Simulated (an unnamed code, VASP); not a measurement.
**Si: VASP beside the unnamed code**

```
Si
1.0
     3.61815    0.00000    0.00000
    -1.80908    3.13341    0.00000
     0.00000    0.00000    6.94287
Si
4
Cartesian
  0.0000 2.0889 0.3052
  1.8091 1.0445 3.7766
  0.0000 2.0889 3.1663
  1.8091 1.0445 6.6377
```

Alike in both runs: task single point; functional LDA; k mesh 12 × 12 × 6; occupations gaussian, width 0.03 eV; no spin polarisation.

```csv
,VASP,unnamed code
version,VASP 6.6.1,unnamed code
potentials or method,"VASP PAW LDA potentials, release 64 (Si), cutoff 520 eV","scalar-relativistic, plane waves, PAW"
valence electrons in the cell,16,16
```

|  | VASP | unnamed code | unnamed code less VASP |
| --- | --- | --- | --- |
| gap on the k mesh at the Fermi level (eV) | 0.17 | 0.17 | 0.000 |
| least direct gap on the mesh (eV) | 0.20 | 0.19 | -0.009 |
| pressure (GPa) | 10.7 | 10.6 | -0.06 |
| traceless stress, the component that is largest in VASP (GPa) | -21.02 | -20.90 | +0.125 |
| rms of the force components (eV/Å) | 1.330 | 1.329 | -0.0011 |

LDA's correlation is that of Perdew and Zunger in VASP and of Perdew and Wang (1992) in the unnamed code. Atom by atom the forces differ by 0.001 eV/Å (rms over components).

Time and hardware:

- unnamed code: 4.2 s of wall time on 2 threads of an Arm Neoverse N1, started by `dft run input.yaml --threads 2 --pin off --max-ram 4096MiB --backend cpu --events-out ev --progress --plain --runs-dir out`.

Each run was timed once on a shared host, so it is rough. A run may also have computed things that aren't shown. The unnamed code was a development build. These times show the scale of the cost.
